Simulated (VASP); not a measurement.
Write the native input for VASP 6.6.1 that does the following.

- Task: single point
- Functional: r2SCAN
- Potentials or basis: VASP PAW PBE potentials, release 64 (Sr_sv, H, Pb_d)
- Cutoff: 520 eV
- k mesh: 10 × 10 × 10
- Occupations: gaussian, width 0.02 eV
- Spin: no spin polarisation
- Dipole correction: no
- Further INCAR settings: ALGO = Normal; EDIFF = 1e-06; NBANDS = 23

The system is SrH4Pb.

```
CELL_PARAMETERS angstrom
0.00000 3.45293 3.45293
3.45293 0.00000 3.45293
3.45293 3.45293 0.00000
ATOMIC_POSITIONS crystal
Sr 0.25000 0.25000 0.25000
H 0.62228 0.13316 0.62228
H 0.62228 0.62228 0.13316
H 0.62228 0.62228 0.62228
H 0.13316 0.62228 0.62228
Pb 0.00000 0.00000 0.00000
```

These files were run (other wordings do the same):

POSCAR

```
SrH4Pb
1.0
    0.0000000000      3.4529341457      3.4529341457
    3.4529341457      0.0000000000      3.4529341457
    3.4529341457      3.4529341457      0.0000000000
Sr H Pb
1 4 1
Direct
    0.2500000000      0.2500000000      0.2500000000
    0.6222806016      0.1331581951      0.6222806016
    0.6222806016      0.6222806016      0.1331581951
    0.6222806016      0.6222806016      0.6222806016
    0.1331581951      0.6222806016      0.6222806016
    0.0000000000      0.0000000000      0.0000000000
```

INCAR.step1

```
PREC     = Accurate       # precision mode
ENCUT    = 520            # plane-wave cutoff, eV
ISMEAR   = 0              # smearing method
SIGMA    = 0.02           # smearing width, eV
LREAL    = F              # projectors in reciprocal space
LASPH    = T              # aspherical terms in the spheres
NELM     = 80             # most SCF steps
NBANDS   = 23             # bands
GGA      = PE             # functional
ALGO     = Normal         # electronic algorithm
EDIFF    = 1E-4           # SCF threshold, eV
LWAVE    = T              # write WAVECAR
LCHARG   = F              # write CHGCAR
```

INCAR.step2

```
PREC     = Accurate       # precision mode
ENCUT    = 520            # plane-wave cutoff, eV
EDIFF    = 1E-6           # SCF threshold, eV
ISMEAR   = 0              # smearing method
SIGMA    = 0.02           # smearing width, eV
LREAL    = F              # projectors in reciprocal space
LASPH    = T              # aspherical terms in the spheres
NELM     = 80             # most SCF steps
ALGO     = Normal         # electronic algorithm
ISIF     = 2              # what is computed and relaxed
LWAVE    = F              # write WAVECAR
LCHARG   = F              # write CHGCAR
METAGGA  = R2SCAN         # meta-GGA
LMIXTAU  = T            
NBANDS   = 23             # bands
ISTART   = 1
```

KPOINTS

```
regular mesh
0
Gamma
  10 10 10
```

Potentials or basis: VASP PAW PBE potentials, release 64 (Sr_sv, H, Pb_d).

Command:

```bash
$ cat potpaw_PBE.64/Sr_sv/POTCAR potpaw_PBE.64/H/POTCAR potpaw_PBE.64/Pb_d/POTCAR > POTCAR
$ cp INCAR.step1 INCAR
$ mpirun -np 1 vasp_std > vasp.out
$ cp INCAR.step2 INCAR
$ mpirun -np 1 vasp_std > vasp.out
```

Results of the run:

* Pressure: 0.1 GPa
* Band gap on the k mesh: 0.04 eV (least direct gap 0.27 eV)

Caveat: the PAW data sets were made with another functional, which shifts forces and pressure a little; spin-orbit coupling is left out, which moves the levels of the heavy elements.

Run time: 8.1 min on 1 thread of Oxide Virtual Turin-like Processor, with other jobs on the host, peak memory 0.25 GiB.
